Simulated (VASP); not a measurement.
Runs of VASP 6.6.1 on AlN. Symmetry: P6_3/mmc, No. 194, hexagonal system. Conventional cell: a = 3.292 Å, b = 3.292 Å, c = 4.137 Å, α = 90.00°, β = 90.00°, γ = 120.00°. Al (site symmetry -6m2) has 5 N at 1.90 to 2.07 Å within 2.5 Å. N (site symmetry -6m2) has 5 Al at 1.90 to 2.07 Å within 2.5 Å. 

```tsv
level	potentials or basis	cutoff (eV)	gap on the mesh (eV)	pressure (GPa)
r2SCAN	VASP PAW PBE potentials, release 64 (Al, N)	660	(a)	-0.4
PBE	VASP PAW PBE potentials, release 64 (Al, N)	600	(b)	5.0
LDA	VASP PAW LDA potentials, release 64 (Al, N)	600	(c)	-3.5
PBEsol	VASP PAW PBE potentials, release 64 (Al, N)	600	3.38	1.3
```

Alike in all rows: task single point; no spin polarisation; cell as given; k mesh 6 × 6 × 4; smearing gaussian 0.01 eV.

Fill in the values left out.

(a) 4.06; (b) 3.47; (c) 3.48.

Caveats: the PAW data sets were made with another functional, which shifts forces and pressure a little (some runs).

A k mesh can miss the band edges.

Wall time of the runs with 4 atoms in the input: LDA single point, 9.8 s; PBEsol single point, 11 s; PBE single point, 11 s; r2SCAN single point, 53 s. They ran on one MPI rank of AMD EPYC 9R14 (Zen 4). Each time covers all that its run computed. The hosts were shared with other jobs, which can slow a run.
